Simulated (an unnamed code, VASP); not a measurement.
**Two plane-wave programs on Zr2SiO4**

The input INCAR:

```
SYSTEM = Zr2SiO4
  PREC = Accurate
  ENCUT = 520
  EDIFF = 1E-6
  ISMEAR = 0
  SIGMA = 0.05
  LREAL = .False.
  LASPH = .True.
  NELM = 200
  ALGO = Normal
  ISIF = 2
  LWAVE = .False.
  LCHARG = .False.
  ISPIN = 2
  MAGMOM = 0 0 0 0 0 0 2
  LORBIT = 11
  LMAXMIX = 4
  LDIPOL = .True.
  IDIPOL = 3
  DIPOL = 0.5 0.5 0.323
  GGA = PE
  IVDW = 12
  NBANDS = 39
  GGA_COMPAT = .False.
  NELMDL = -8
```

KPOINTS

```
Automatic mesh
0
Gamma
  9 9 1
  0 0 0
```

Contents of POSCAR:

```
Zr2SiO4
1.0
    3.5974414580      0.0000000000      0.0000000000
   -1.7987207290      3.1154756913      0.0000000000
    0.0000000000      0.0000000000     21.3728427344
O Zr Si
4 2 1
Direct
    0.0000000000      0.0000000000      0.1871533913
    0.3333333333      0.6666666667      0.2558690668
    0.6666666667      0.3333333333      0.3197992968
    0.0000000000      0.0000000000      0.3917514782
    0.6666666667      0.3333333333      0.2215112290
    0.3333333333      0.6666666667      0.3546358399
    0.3333333333      0.1666666667      0.5321165217
```

Input for the unnamed code:

```yaml
crystal:
  lattice:
    - [3.597441458, 0.0, 0.0]
    - [-1.798720729, 3.1154756913, 0.0]
    - [0.0, 0.0, 21.3728427344]
  atoms:
    - { symbol: O, position: [0.0, 0.0, 0.1871533913] }
    - { symbol: Zr, position: [0.6666666667, 0.3333333333, 0.221511229] }
    - { symbol: O, position: [0.3333333333, 0.6666666667, 0.2558690668] }
    - { symbol: O, position: [0.6666666667, 0.3333333333, 0.3197992968] }
    - { symbol: Zr, position: [0.3333333333, 0.6666666667, 0.3546358399] }
    - { symbol: O, position: [0.0, 0.0, 0.3917514782] }
    - { symbol: Si, position: [0.3333333333, 0.1666666667, 0.5321165217], spin: 2.0 }
basis:
  ecutwfc: 420
kpoints:
  mp_grid: { grid: [9, 9, 1] }
hamiltonian:
  xc: pbe
  pseudopotentials: { kind: paw, paw: { folder: soft_1 } }
  dispersion: d3bj
scf:
  occupations: { method: gaussian, width: 0.05 }
output:
  forces: true
  eigenvalues: true
  populations: true
magnetization:
  spin_polarized: true
efield:
  axis: 3
  dipole_correction: true
  ramp_width: 0.04
```

Alike in both runs: task single point; functional PBE; dispersion D3(BJ); k mesh 9 × 9 × 1; occupations gaussian, width 0.05 eV; collinear spin.

|  | VASP | unnamed code |
| --- | --- | --- |
| version | VASP 6.6.1 | unnamed code |
| potentials or method | VASP PAW PBE potentials, release 64 (O, Zr_sv, Si) | scalar-relativistic, plane waves, PAW |
| plane-wave cutoff (eV) | 520 | 420 |
| valence electrons in the cell | 52 | 52 |

The unnamed code gave:

| Property | Result |
| --- | --- |
| gap on the k mesh at the Fermi level (eV) | none |
| rms of the force components (eV/Å) | 0.172 |
| net moment per atom (μB) | 0.01 |
| size of the moment on the site where the two differ most (μB) | 0.03 |

Question: Which values does VASP return?

Answer: gap on the k mesh at the Fermi level (eV): none; rms of the force components (eV/Å): 0.173; net moment per atom (μB): 0.03; size of the moment on the site where the two differ most (μB): 0.07.

Site moments also hang on the region over which each program counts them. A gap of «none» marks a metal or a gap that the smearing closes. The unnamed code's warnings: seeded moment not kept.

Cost of the runs:

|  | unnamed code | VASP |
| --- | --- | --- |
| wall time | 102 s | not given |
| run on | 1 thread | 1 core |
| processor | Arm Neoverse V1 | virtual AMD Turin |
| launch command | `dft run input.yaml --threads 1 --pin off --max-ram 3072MiB --backend cpu --events-out ev --progress --plain --runs-dir out` | `mpirun -np 1 vasp_std > vasp.out` |

Each run was timed once on a host shared with other jobs, which can slow it. A time includes anything else that the run computed. The unnamed code was a development build.
